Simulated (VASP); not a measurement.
# Si64Se (a cell with a defect) in VASP: single point with LDA

Aim: the single point of Si64Se (a cell with a defect) with LDA.

Everything below comes from runs of VASP 6.6.1. Logs are shortened: lines on timing, memory, paths and dates and some standing lists are left out, and cuts for length are marked.

## (1) The cell of the first run

The cell holds a defect, 65 atoms: a = 10.861 Å, b = 10.861 Å, c = 10.861 Å, α = 90.00°, β = 90.00°, γ = 90.00°.

## (2) Single point, LDA

Input file INCAR:

```
ALGO     = Normal         # electronic algorithm
EDIFF    = 1E-6           # SCF threshold, eV
ENCUT    = 520            # plane-wave cutoff, eV
GGA      = CA             # functional
ISIF     = 2              # what is computed and relaxed
ISMEAR   = 0              # smearing method
LASPH    = T              # aspherical terms in the spheres
LCHARG   = F              # write CHGCAR
LREAL    = Auto         
LUSENCCL = F            
LWAVE    = F              # write WAVECAR
NBANDS   = 169            # bands
NELM     = 100            # most SCF steps
PREC     = Accurate       # precision mode
SIGMA    = 0.05           # smearing width, eV
```

Input file KPOINTS:

```
Automatic mesh
0
Gamma
  2 2 2
  0.5 0.5 0.5
```

Input file POSCAR:

```
Si64Se
1.0
   10.8607757661      0.0000000000      0.0000000000
    0.0000000000     10.8607757661      0.0000000000
    0.0000000000      0.0000000000     10.8607757661
Se Si
1 64
Direct
    0.9885344866      0.8650698125      0.9367632024
   -0.0378079146      0.0413765600      0.0411415944
   -0.0030291011      0.2506005999      0.2492767525
    0.2502690269     -0.0031703218      0.2508108079
    0.2488100702      0.2512096629     -0.0018061287
    0.1303065647      0.1301586691      0.1313308487
    0.1225443273      0.3736675629      0.3699106091
    0.3734787481      0.1234011913      0.3760553262
    0.3707522567      0.3767702243      0.1248992415
   -0.0023968203     -0.0001532714      0.4982271703
   -0.0018592087      0.2520575398      0.7504939719
    0.2535235277      0.0069832167      0.7421112820
    0.2468259029      0.2501223468      0.4973583167
    0.1202255977      0.1269056338      0.6225596103
    0.1239417997      0.3762548890      0.8740021326
    0.3746137133      0.1254251203      0.8752731010
    0.3754665989      0.3713309376      0.6224834315
   -0.0022564346      0.5013123085     -0.0025498466
   -0.0039371410      0.7546789760      0.2485657546
    0.2438891091      0.5037084024      0.2460905888
    0.2612216261      0.7422884190     -0.0039962726
    0.1206454974      0.6312105575      0.1192258412
    0.1232606869      0.8741963121      0.3751700447
    0.3728545075      0.6237799969      0.3720520396
    0.3754567415      0.8747648407      0.1229165627
   -0.0046054559      0.4927007764      0.4917126717
    0.0056252101      0.7310580366      0.7287534524
    0.2517216485      0.4960777174      0.7472944918
    0.2494498350      0.7481542382      0.4975927619
    0.1283899469      0.6086653364      0.6096138744
    0.1647855609      0.8388166026      0.8322055069
    0.3808936444      0.6178318675      0.8721827571
    0.3739440410      0.8734984675      0.6242332887
    0.4996810728      0.0005161182     -0.0006003142
    0.4947168418      0.2520480755      0.2509534024
    0.7320803684      0.0050212319      0.2637727964
    0.7412967383      0.2574843027      0.0012870375
    0.6194641976      0.1283252281      0.1261108757
    0.6233844252      0.3747344477      0.3748493831
    0.8715573345      0.1260701089      0.3758292381
    0.8731586565      0.3771940939      0.1239219587
    0.4970232528     -0.0009062661      0.5035321840
    0.5001805702      0.2473526259      0.7485554411
    0.7545654310     -0.0027677577      0.7541778152
    0.7471734817      0.2494564255      0.5013843303
    0.6270743999      0.1204783921      0.6273207998
    0.6201580888      0.3761215356      0.8732234803
    0.8656475599      0.1377986057      0.8773641539
    0.8721396153      0.3747099458      0.6244296002
    0.4995566096      0.4966935188      0.0002061404
    0.4981052837      0.7487325861      0.2489784441
    0.7479140828      0.5007164766      0.2498529300
    0.7487635071      0.7507685556      0.0019035387
    0.6228353465      0.6240087684      0.1236349570
    0.6161260612      0.8720037123      0.3816990111
    0.8736035955      0.6261796381      0.3730143081
    0.8544649084      0.8822359730      0.1446816922
    0.4981367350      0.4999992758      0.4985827378
    0.5005867940      0.7496987060      0.7495482685
    0.7474170853      0.4994084732      0.7497757161
    0.7495913402      0.7502050626      0.5004361645
    0.6241085618      0.6245111438      0.6235824020
    0.6247007866      0.8743149745      0.8759504128
    0.8741472402      0.6253474685      0.8714897708
    0.8780957136      0.8726951616      0.6248673272
```

Potentials or basis: VASP PAW LDA potentials, release 64 (Se, Si).

On the command line:

```bash
$ cat potpaw_LDA.64/Se/POTCAR potpaw_LDA.64/Si/POTCAR > POTCAR
$ mpirun -np 1 vasp_std > vasp.out
```

OUTCAR:

```text
EDIFF = 1E-6
   ENCUT = 520
   GGA = CA
   ISIF = 2
   ISMEAR = 0
   LASPH = T
   LREAL = Auto
   NELM = 100
   PREC = Accurate

 ion  position               nearest neighbor table
   1  0.989  0.865  0.937-   2 2.24  31 2.24  57 2.69  27 2.69  53 2.97  64 2.97
   2  0.962  0.041  0.041-   1 2.24   6 2.29  48 2.32  57 2.37
   3  0.997  0.251  0.249-   7 2.32   6 2.33  41 2.36  40 2.36
   4  0.250  0.997  0.251-   6 2.34  23 2.35   8 2.35  25 2.35
   5  0.249  0.251  0.998-   6 2.34  15 2.35   9 2.35  16 2.35
   6  0.130  0.130  0.131-   2 2.29   3 2.33   5 2.34   4 2.34
   7  0.123  0.374  0.370-  26 2.31   3 2.32  13 2.35  20 2.35
[... 44 lines left out ...]
  52  0.748  0.501  0.250-  56 2.35  54 2.35  41 2.35  39 2.35
  53  0.749  0.751  0.002-  63 2.34  54 2.35  64 2.39  57 2.40   1 2.97
  54  0.623  0.624  0.124-  50 2.35  53 2.35  52 2.35  51 2.35
  55  0.616  0.872  0.382-  36 2.31  42 2.31  51 2.35  61 2.35
  56  0.874  0.626  0.373-  52 2.35  26 2.35  19 2.35  61 2.35
  57  0.854  0.882  0.145-  36 2.28  19 2.36   2 2.37  53 2.40   1 2.69
  58  0.498  0.500  0.499-  39 2.35  17 2.35  62 2.35  24 2.36
  59  0.501  0.750  0.750-  32 2.35  62 2.35  63 2.35  33 2.36
  60  0.747  0.499  0.750-  47 2.35  64 2.35  62 2.35  49 2.35
  61  0.750  0.750  0.500-  62 2.35  55 2.35  56 2.35  65 2.35
  62  0.624  0.625  0.624-  61 2.35  60 2.35  59 2.35  58 2.35
  63  0.625  0.874  0.876-  53 2.34  34 2.35  44 2.35  59 2.35
  64  0.874  0.625  0.871-  18 2.34  60 2.35  53 2.39  27 2.40   1 2.97
  65  0.878  0.873  0.625-  10 2.34  61 2.35  27 2.36  44 2.37

  LATTYP: Found a simple cubic cell.
 ALAT       =    10.8607757661

  Lattice vectors:

 A1 = (  10.8607757661,   0.0000000000,   0.0000000000)
 A2 = (   0.0000000000,  10.8607757661,   0.0000000000)
 A3 = (   0.0000000000,   0.0000000000,  10.8607757661)

Analysis of symmetry for initial positions (statically):
=====================================================================
 Subroutine PRICEL returns:
 Original cell was already a primitive cell.

 Routine SETGRP: Setting up the symmetry group for a
 simple cubic supercell.

 Subroutine GETGRP returns: Found  1 space group operations
 (whereof  1 operations were pure point group operations)
 out of a pool of 48 trial point group operations.

The static configuration has the point symmetry C_1 .

Analysis of symmetry for dynamics (positions and initial velocities):
=====================================================================
 Subroutine PRICEL returns:
 Original cell was already a primitive cell.

 Routine SETGRP: Setting up the symmetry group for a
 simple cubic supercell.

 Subroutine GETGRP returns: Found  1 space group operations
 (whereof  1 operations were pure point group operations)
 out of a pool of 48 trial point group operations.

The dynamic configuration has the point symmetry C_1 .

 Subroutine INISYM returns: Found  1 space group operations
 (whereof  1 operations are pure point group operations),
 and found     1 'primitive' translations

----------------------------------------------------------------------------------------

                                     Primitive cell

  volume of cell :    1281.0986

  direct lattice vectors                    reciprocal lattice vectors
    10.860775766  0.000000000  0.000000000     0.092074454  0.000000000  0.000000000
     0.000000000 10.860775766  0.000000000     0.000000000  0.092074454  0.000000000
     0.000000000  0.000000000 10.860775766     0.000000000  0.000000000  0.092074454

  length of vectors
    10.860775766 10.860775766 10.860775766     0.092074454  0.092074454  0.092074454

  position of ions in fractional coordinates (direct lattice)
     0.988534487  0.865069813  0.936763202
     0.962192085  0.041376560  0.041141594
     0.996970899  0.250600600  0.249276753
     0.250269027  0.996829678  0.250810808
     0.248810070  0.251209663  0.998193871
     0.130306565  0.130158669  0.131330849
[... 145 lines left out ...]

  Shift w.r.t. Gamma in fractional coordinates (k-lattice)
     0.500000000  0.500000000  0.500000000

 Subroutine IBZKPT returns following result:
 ===========================================

 Found      4 irreducible k-points:

 Following reciprocal coordinates:
            Coordinates               Weight
  0.250000  0.250000  0.250000      2.000000
 -0.250000  0.250000  0.250000      2.000000
 -0.250000 -0.250000  0.250000      2.000000
  0.250000 -0.250000  0.250000      2.000000
   k-points           NKPTS =      4   k-points in BZ     NKDIM =      4   number of bands    NBANDS=    169
   number of dos      NEDOS =    301   number of ions     NIONS =     65
   total plane-waves  NPLWV = 592704
   dimension x,y,z NGX =    84 NGY =   84 NGZ =   84
   dimension x,y,z NGXF=   168 NGYF=  168 NGZF=  168
   ions per type =               1  64
   NGX,Y,Z   is equivalent  to a cutoff of  12.86, 12.86, 12.86 a.u.
   NGXF,Y,Z  is equivalent  to a cutoff of  25.72, 25.72, 25.72 a.u.
 SYSTEM =  unknown system
   PREC   = accura    normal or accurate (medium, high low for compatibility)
   ISTART =      0    job   : 0-new  1-cont  2-samecut
   ICHARG =      2    charge: 1-file 2-atom 10-const
   ISPIN  =      1    spin polarized calculation?
   LNONCOLLINEAR =      F non collinear calculations
   LSORBIT =      F    spin-orbit coupling
   LASPH  =      T    aspherical Exc in radial PAW
   ENCUT  =  520.0 eV  38.22 Ry    6.18 a.u.  20.19 20.19 20.19*2*pi/ulx,y,z
   NELM   =    100;   NELMIN=  2; NELMDL= -5     # of ELM steps
   EDIFF  = 0.1E-05   stopping-criterion for ELM
   LREAL  =      T    real-space projection
   EDIFFG = 0.1E-04   stopping-criterion for IOM
   NSW    =      0    number of steps for IOM
   IBRION =     -1    ionic relax: 0-MD 1-quasi-New 2-CG
   NFREE  =      0    steps in history (QN), initial steepest desc. (CG)
   ISIF   =      2    stress and relaxation
   ISYM   =      2    0-nonsym 1-usesym 2-fastsym
   POTIM  = 0.5000    time-step for ionic-motion
   TEBEG  =    0.0;   TEEND  =   0.0 temperature during run
   PSTRESS=    0.0 pullay stress
   NELECT =     262.0000    total number of electrons
   NUPDOWN=      -1.0000    fix difference up-down
   EMIN   =  10.00;   EMAX   =-10.00  energy-range for DOS
   EFERMI =   0.00;   METHOD = LEGACY
   ISMEAR =     0;   SIGMA  =   0.05  broadening in eV -4-tet -1-fermi 0-gaus
   EFERMI_NEDOS =   21; number of points for ismear=-14 and -15
   IALGO  =     38    algorithm
   IMIX   =      4    mixing-type and parameters
     AMIX     =   0.40;   BMIX     =  1.00
     AMIX_MAG =   1.60;   BMIX_MAG =  1.00
  volume/ion in A,a.u.               =      19.71       133.00
  Fermi-wavevector in a.u.,A,eV,Ry     =   0.964527  1.822692 12.657669  0.930312
  Thomas-Fermi vector in A             =   2.094166
   LORBIT       =      0    0 simple, 1 ext, 2 COOP (PROOUT), +10 PAW based schemes
   GGA     = CA    functional components
   LHFCALC =     F    Hartree Fock is set to
   AEXX    =    0.0000 exact exchange contribution
   IVDW    =     0    specifies the selected vdW correction
   LEPSILON=     F    determine dielectric tensor
   LRPA    =     F    only Hartree local field effects (RPA)
 non-spin polarized calculation
 Gauss-broadening in eV      SIGMA  =   0.05
  energy-cutoff  :      520.00
  volume of cell :     1281.10
 maximum number of plane-waves:     34484
 NGX is ok and might be reduce to    84

 number of electron     261.9999995 magnetization

 Free energy of the ion-electron system (eV)
  ---------------------------------------------------
  ext. energy  EPLUGINS =         0.00000000
  ---------------------------------------------------
  free energy    TOTEN  =      -383.29929193 eV

  energy without entropy =     -383.29929193  energy(sigma->0) =     -383.29929193

 E-fermi :   6.0001     XC(G=0):  -9.6816

 val. band max:        5.7187002024   @ k =  -0.2500   0.2500   0.2500
 cond. band min:       6.5066105468   @ k =  -0.2500   0.2500   0.2500
 fundamental gap:      0.7879103444
 Fermi energy:         6.0000747762

 k-point     1 :       0.2500    0.2500    0.2500
  band No.  band energies     occupation
      1      -8.5481      2.00000
      2      -5.8433      2.00000
      3      -5.4813      2.00000
      4      -5.3626      2.00000
      5      -5.1862      2.00000
      6      -4.9473      2.00000
[... 573 lines left out ...]
    142       7.7363      0.00000
    143       7.7532      0.00000
 [bands above 143 left out]

------------------------ aborting loop because EDIFF is reached ----------------------------------------

  FORCE on cell =-STRESS in cart. coord.  units (eV):
  Direction    XX          YY          ZZ          XY          YZ          ZX
  --------------------------------------------------------------------------------------
  -------------------------------------------------------------------------------------
  Total        0.5084151      0.5079304      0.3117653     -4.5814525      6.7814005     -6.7770815
  in kB        0.6358380      0.6352319      0.3899023     -5.7296913      8.4810073     -8.4756058
  external PRESSURE =       0.5536574 kB  Pullay stress =       0.0000000 kB

 VOLUME and BASIS-vectors are now :
 -----------------------------------------------------------------------------
  energy-cutoff  :      520.00
  volume of cell :     1281.10
      direct lattice vectors                 reciprocal lattice vectors
    10.860775766  0.000000000  0.000000000     0.092074454  0.000000000  0.000000000
     0.000000000 10.860775766  0.000000000     0.000000000  0.092074454  0.000000000
     0.000000000  0.000000000 10.860775766     0.000000000  0.000000000  0.092074454

 POSITION                                       TOTAL-FORCE (eV/Angst)
 -----------------------------------------------------------------------------------
     10.73625      9.39533     10.17398        -0.014344     -0.017299      0.002526
     10.45015      0.44938      0.44683        -0.001172      0.023431      0.014128
     10.82788      2.72172      2.70734        -0.007171      0.001236     -0.003553
      2.71812     10.82634      2.72400         0.001840     -0.000411      0.001014
      2.70227      2.72833     10.84116         0.000986     -0.000212      0.001701
      1.41523      1.41362      1.42635         0.002508     -0.004273     -0.001900
[... 57 lines left out ...]
      9.49392      6.79176      9.46505        -0.001667      0.001637      0.001980
      9.53680      9.47815      6.78654        -0.002734     -0.001789      0.000427
 -----------------------------------------------------------------------------------
    total drift:                               -0.033891     -0.002459      0.003577

  FREE ENERGIE OF THE ION-ELECTRON SYSTEM (eV)
  ---------------------------------------------------
  free  energy   TOTEN  =      -383.2992919332 eV

  energy  without entropy=     -383.2992919332  energy(sigma->0) =     -383.29929193
```

Wall time 2.2 min (1 × NVIDIA H100 80GB with 1 thread of Intel Xeon Platinum 8481C at 2.70GHz (Sapphire Rapids), shared host); peak memory 2 GiB.

Results:

| Property | Result |
| --- | --- |
| Free energy | -383.2993 eV |
| Pressure | 0.1 GPa |
| Largest force | 0.027 eV/Å |
| Band gap on the k mesh | 0.79 eV |

Forces in eV/Å, atoms in the order of the input:
```
Se  -0.014 -0.017  0.003
Si  -0.001  0.023  0.014
Si  -0.007  0.001 -0.004
Si   0.002  0.000  0.001
Si   0.001  0.000  0.002
Si   0.003 -0.004 -0.002
Si   0.003  0.002 -0.001
Si   0.001 -0.003  0.003
Si   0.002  0.002 -0.001
Si  -0.001  0.001  0.000
Si  -0.001 -0.001 -0.001
Si   0.001  0.000 -0.001
Si  -0.003 -0.001 -0.003
Si   0.001  0.000  0.003
Si  -0.001  0.001 -0.001
Si   0.001 -0.002 -0.004
Si   0.001  0.001  0.001
Si  -0.001  0.000 -0.002
Si   0.001  0.000  0.001
Si   0.000  0.000  0.001
Si  -0.001  0.000  0.003
Si   0.001  0.001 -0.002
Si  -0.001 -0.001  0.001
Si   0.001  0.001  0.000
Si   0.000 -0.003  0.000
Si  -0.001  0.000  0.000
Si  -0.004  0.001 -0.001
Si   0.002 -0.001  0.000
Si   0.001  0.000  0.001
Si   0.000  0.000  0.001
Si   0.021 -0.002 -0.012
Si   0.000 -0.001  0.001
Si   0.002 -0.001 -0.002
Si  -0.001  0.003 -0.001
Si   0.000  0.001  0.000
Si  -0.003  0.002  0.006
Si   0.001 -0.001 -0.002
Si   0.001  0.002 -0.003
Si   0.000  0.000 -0.001
Si   0.001  0.002  0.000
Si   0.000 -0.001  0.000
Si  -0.002  0.000  0.003
Si   0.002  0.000 -0.001
Si   0.004  0.002  0.001
Si  -0.001  0.000  0.001
Si  -0.002  0.000 -0.003
Si  -0.001 -0.001  0.000
Si   0.000  0.001 -0.003
Si   0.000  0.000  0.000
Si   0.000 -0.001  0.002
Si   0.004  0.001  0.001
Si   0.003  0.000 -0.001
Si   0.001 -0.003  0.001
Si  -0.002  0.000 -0.001
Si  -0.004  0.002  0.001
Si  -0.001  0.001  0.000
Si  -0.002 -0.003  0.000
Si   0.000  0.000  0.001
Si   0.001 -0.001 -0.003
Si   0.000 -0.001 -0.003
Si  -0.002  0.002  0.001
Si   0.001 -0.001 -0.001
Si  -0.002 -0.002  0.003
Si  -0.002  0.002  0.002
Si  -0.003 -0.002  0.000
```
